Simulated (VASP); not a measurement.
A run of VASP 6.6.1 is set up as follows.

Contents of INCAR:

```
SYSTEM = LaTl
PREC = Accurate ; ENCUT = 520
EDIFF = 1E-8 ; ISMEAR = -1
SIGMA = 0.15 ; LREAL = .FALSE.
LASPH = .TRUE. ; NELM = 100
ALGO = Normal ; ISIF = 2
LWAVE = .FALSE. ; LCHARG = .FALSE.
GGA = PE ; IBRION = 8
NSW = 1
```

The input KPOINTS:

```
Automatic mesh
0
G
  10 10 10
  0 0 0
```

File POSCAR:

```
LaTl
1.0
    3.9977508899      0.0000000000      0.0000000000
    0.0000000000      3.9977508899      0.0000000000
    0.0000000000      0.0000000000      3.9977508899
La Tl
1 1
Direct
    0.0000000000      0.0000000000      0.0000000000
    0.5000000000      0.5000000000      0.5000000000
```

Potentials or basis: VASP PAW PBE potentials, release 64 (La, Tl_d).

Launch:

```console
$ cat potpaw_PBE.64/La/POTCAR potpaw_PBE.64/Tl_d/POTCAR > POTCAR
$ mpirun -np 1 vasp_std > vasp.out
```

Problem. Estimate the highest phonon frequency at Γ, LO-TO splitting left out.

Solution. 73 cm⁻¹.

Phonon frequencies in cm⁻¹ (negative: imaginary):
| q point | frequencies |
| --- | --- |
| (0.000, 0.000, 0.000) | -1 -1 -1 73 73 73 |

The PBE phonon run behind this took 16 min (wall time) on one MPI rank of AMD EPYC 7R43 (Zen 3). The host was shared, so the time is rough.
